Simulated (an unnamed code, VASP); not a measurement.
One calculation of Ba2AgBiS, two programs

```xyz
10
Lattice="4.2090 0.0000 0.0000 2.1045 -7.2669 0.0000 0.0000 0.0000 -9.3528" Properties=species:S:1:pos:R:3 pbc="T T T"
Ba    2.1045   -2.2705   -4.0951
Ba    4.2090   -4.9964   -8.7715
Ba    4.2090   -4.9964   -5.2577
Ba    2.1045   -2.2705   -0.5813
Bi    2.1045   -3.0300   -7.0146
Bi    4.2090   -4.2369   -2.3382
Ag    0.0000    0.0000   -4.6764
Ag    0.0000    0.0000    0.0000
S     4.2090   -1.1768   -7.0146
S     2.1045   -6.0901   -2.3382
```

Alike in both runs: task single point; functional PBE; k mesh 6 × 6 × 2; occupations gaussian, width 0.0107 eV; no spin polarisation.

|  | VASP | unnamed code |
| --- | --- | --- |
| version | VASP 6.6.1 | unnamed code |
| potentials or method | VASP PAW PBE potentials, release 64 (Ba_sv, Bi_d, Ag_sv_GW, S) | PAW plane waves |
| plane-wave cutoff (eV) | 630 | 550 |
| valence electrons in the cell | 120 | 120 |

The unnamed code gave:

```
gap on the k mesh at the Fermi level (eV)                     : none
pressure (GPa)                                                : 12.8
traceless stress, the component that is largest in VASP (GPa) : -1.41
rms of the force components (eV/Å)                            : 0.861
```

Task: Which values does VASP return?

Result: gap on the k mesh at the Fermi level (eV): none; pressure (GPa): 13.5; traceless stress, the component that is largest in VASP (GPa): -1.39; rms of the force components (eV/Å): 0.887.

Atom by atom the forces differ by 0.045 eV/Å (rms over components). A gap of «none» marks a metal or a gap that the smearing closes. The functional is the same, so the differences come from potentials, cutoffs and numerics.

Neither program's run includes spin-orbit coupling.
